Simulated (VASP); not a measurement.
## CmP: relaxation of shape and atoms at fixed volume with PBE+U

CmP:

```
Cm P
1.0
     4.03962    0.00000    0.00000
    -2.01981    3.49841    0.00000
     0.00000    0.00000    3.62940
Cm P
1 1
Direct
  0.00000 0.00000 0.00000
  0.66667 0.33333 0.50000
```

```
Program                : VASP 6.6.1
Task                   : relaxation of shape and atoms at fixed volume
Functional             : PBE
Potentials or basis    : VASP PAW PBE potentials, release 64 (Cm, P)
Cutoff                 : 600 eV
k mesh                 : 6 × 6 × 6
Occupations            : gaussian, width 0.05 eV
Spin                   : collinear spin
Starting moments       : [7.54, -0.14] μB
Hubbard terms          : Cm f U = 4.0 eV
Dipole correction      : no
Further INCAR settings : ALGO = Normal; EDIFF = 1e-06; IBRION = 2; EDIFFG = -0.04; NSW = 60; ISIF = 4
```

The energy gained by relaxing is 0.2 meV/atom, the ionic steps are 2 and the pressure after relaxing is -1.5 GPa. The net moment is 7.06 μB per cell and the site moments are Cm +6.93; P -0.10 μB. The valence electrons inside the program's atomic spheres are Cm 16.11; P 2.54.

Stress tensor (GPa, compression positive):
```
-1.51  0.00  0.00
 0.00 -1.51  0.00
 0.00  0.00 -1.40
```

The path:
| step | energy change (eV) | largest force (eV/Å) | pressure (GPa) | volume (Å³) |
| --- | --- | --- | --- | --- |
| 1 | 0.0000 | 0.0000 | -1.43 | 51.29 |
| 2 | -0.0004 | 0.0000 | -1.47 | 51.29 |

Final structure:
```yaml
crystal:
  lattice:
    - [4.03263, 0.00000, 0.00000]
    - [-2.01631, 3.49236, 0.00000]
    - [0.00000, 0.00000, 3.64199]
  atoms:
    - { symbol: Cm, position: [0.00000, 0.00000, 0.00000] }
    - { symbol: P, position: [0.66667, 0.33333, 0.50000] }
```

Levels at points of the mesh, in eV from the Fermi level:
Spin up:
```
           k point  band 13  band 14  band 15  band 16  band 17  band 18
(0.00, 0.00, 0.00)    -1.20    -1.20    -0.54     1.01     2.34     4.51
(0.50, 0.00, 0.00)    -3.84    -0.52    -0.32    -0.02     3.78     4.38
(0.00, 0.00, 0.50)    -4.29    -0.44    -0.44     1.61     1.61     3.70
(0.50, 0.00, 0.50)    -3.03    -1.92    -1.81     1.27     4.57     4.86
```
Spin down:
```
           k point  band 5  band 6  band 7  band 8  band 9  band 10  band 11  band 12
(0.00, 0.00, 0.00)  -10.22   -0.99   -0.99    0.42    0.50     1.91     2.97     2.97
(0.50, 0.00, 0.00)   -8.83   -3.59   -0.55   -0.41    0.61     2.82     3.01     3.27
(0.00, 0.00, 0.50)   -8.32   -4.43   -0.65   -0.65    2.65     2.65     2.67     2.97
(0.50, 0.00, 0.50)   -8.78   -2.76   -1.88   -1.62    2.00     2.97     3.03     3.25
```

Eigenvalues of the final occupation matrices:
| site | spin | trace | eigenvalues |
| --- | --- | --- | --- |
| site 1 f | 1 | 6.93 | 0.99 0.99 0.99 0.99 0.99 0.99 0.99 |
| site 1 f | 2 | 0.07 | 0.00 0.01 0.01 0.01 0.01 0.02 0.02 |

Wall time 83 s on 1 thread of Intel(R) Xeon(R) Platinum 8559C (Emerald Rapids), with other jobs on the host, peak memory 0.25 GiB.

Caveat: the magnetic or orbital state may not be the lowest; spin-orbit coupling is left out, which moves the levels of the heavy elements; the U is typed as a test and isn't derived for this compound.
